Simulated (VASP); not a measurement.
Runs of VASP 6.6.1 on Sr. The structure is that of space group P6_3/mmc (No. 194), or close to it. The cells are those of the table. This isn't the form of Sr at room conditions, which is fcc.

| cell | further INCAR settings | gap on the mesh (eV) | pressure (GPa) |
| --- | --- | --- | --- |
| a = 4.221, b = 4.221, c = 7.598 Å, angles 90.0, 90.0, 120.0°, 2 atoms | ALGO = Fast; EDIFF = 1e-06; NBANDS = 17 | none | (a) |
| a = 4.709, b = 4.709, c = 6.451 Å, angles 90.0, 90.0, 120.0°, 2 atoms | ALGO = Fast; EDIFF = 1e-07; NBANDS = 17 | none | -0.9 |
| a = 4.569, b = 4.569, c = 6.855 Å, angles 90.0, 90.0, 120.0°, 2 atoms | ALGO = Fast; EDIFF = 1e-07; NBANDS = 17 | none | -1.0 |
| a = 4.171, b = 4.171, c = 8.223 Å, angles 90.0, 90.0, 120.0°, 2 atoms | ALGO = Fast; EDIFF = 1e-06; NBANDS = 17 | none | -0.7 |
| a = 4.300, b = 4.300, c = 7.739 Å, angles 90.0, 90.0, 120.0°, 2 atoms | ALGO = Fast; EDIFF = 1e-06; NBANDS = 17 | none | -1.0 |
| a = 4.432, b = 4.432, c = 7.283 Å, angles 90.0, 90.0, 120.0°, 2 atoms | ALGO = Fast; EDIFF = 1e-07; NBANDS = 17 | none | -1.1 |

Alike in all rows: task single point; level PBE; potentials or basis VASP PAW PBE potentials, release 64 (Sr_sv); no spin polarisation; k mesh 15 × 15 × 8; cutoff (eV) 520; smearing gaussian 0.15 eV.

Q: Fill in the values left out.

A: (a) -0.6.

A k mesh can miss the band edges, and the runs leave out spin-orbit coupling on Sr.

A gap of «none» marks levels without a gap at the run's occupations.

Timing: 6 timed runs behind this (PBE single point; inputs of 2 atoms) needed 2.1 to 3.4 min of wall time each (median 2.7 min), on one MPI rank of AMD EPYC 9R45 (Zen 5). Launch command: `mpirun -np 1 vasp_std > vasp.out`. The hosts were shared with other jobs.
